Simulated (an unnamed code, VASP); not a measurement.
**InSb3: VASP beside the unnamed code**

The input INCAR:

```
PREC     = Accurate       # precision mode
ENCUT    = 520            # plane-wave cutoff, eV
EDIFF    = 1E-6           # SCF threshold, eV
ISMEAR   = 0              # smearing method
SIGMA    = 0.15           # smearing width, eV
LREAL    = False          # projectors in reciprocal space
LASPH    = True           # aspherical terms in the spheres
NELM     = 60             # most SCF steps
ALGO     = Normal         # electronic algorithm
ISIF     = 2              # what is computed and relaxed
LWAVE    = False          # write WAVECAR
LCHARG   = False          # write CHGCAR
GGA      = PE             # functional
NBANDS   = 22             # bands
```

KPOINTS

```
Automatic mesh
0
Gamma
  10 10 10
```

The input POSCAR:

```
InSb3
1.0
    4.5704441524      0.0000000000      0.0000000000
    0.0000000000      4.5704441524      0.0000000000
    0.0000000000      0.0000000000      5.4827048052
In Sb
1 3
Direct
    0.0000000000      0.0000000000      0.0000000000
    0.5000000000      0.0000000000      0.5000000000
    0.0000000000      0.5000000000      0.5000000000
    0.5000000000      0.5000000000      0.0000000000
```

Input for the unnamed code:

```yaml
crystal:
  lattice:
    - [4.5704441524, 0.0, 0.0]
    - [0.0, 4.5704441524, 0.0]
    - [0.0, 0.0, 5.4827048052]
  atoms:
    - { symbol: In, position: [0.0, 0.0, 0.0] }
    - { symbol: Sb, position: [0.5, 0.0, 0.5] }
    - { symbol: Sb, position: [0.0, 0.5, 0.5] }
    - { symbol: Sb, position: [0.5, 0.5, 0.0] }
basis:
  ecutwfc: 420
kpoints:
  mp_grid: { grid: [10, 10, 10] }
hamiltonian:
  xc: pbe
  pseudopotentials: { kind: paw, paw: { folder: soft_1 } }
scf:
  occupations: { method: gaussian, width: 0.15 }
output:
  forces: true
  stress: true
  eigenvalues: true
```

Alike in both runs: task single point; functional PBE; k mesh 10 × 10 × 10; occupations gaussian, width 0.15 eV; no spin polarisation.

|  | VASP | unnamed code |
| --- | --- | --- |
| version | VASP 6.6.1 | unnamed code |
| potentials or method | VASP PAW PBE potentials, release 64 (In_d, Sb) | scalar-relativistic, plane waves, PAW |
| plane-wave cutoff (eV) | 520 | 420 |
| valence electrons in the cell | 28 | 58 |

The unnamed code gave:

- gap on the k mesh at the Fermi level (eV): none
- pressure (GPa): -1.1
- traceless stress, the component that is largest in VASP (GPa): -0.26

Problem. What did VASP give for the same quantities?

Solution. gap on the k mesh at the Fermi level (eV): none; pressure (GPa): -1.2; traceless stress, the component that is largest in VASP (GPa): -0.26.

A gap of «none» marks a metal or a gap that the smearing closes. With one functional, cell and mesh, what is left measures potentials, basis and numerics. VASP's potentials hold 28 valence electrons a cell and the unnamed code's 58, so a difference there can come from the potentials and not from the codes.

Spin-orbit coupling is off throughout.

Run times:

- unnamed code: 24 s of wall time on 2 threads of an Arm Neoverse N1, started by `dft run input.yaml --threads 2 --pin off --max-ram 4096MiB --backend cpu --events-out ev --progress --plain --runs-dir out`.

Each time is that of a single run on a shared host, so it is rough. A run may also have computed things that aren't shown. The unnamed code was a development build. These times show the scale of the cost.
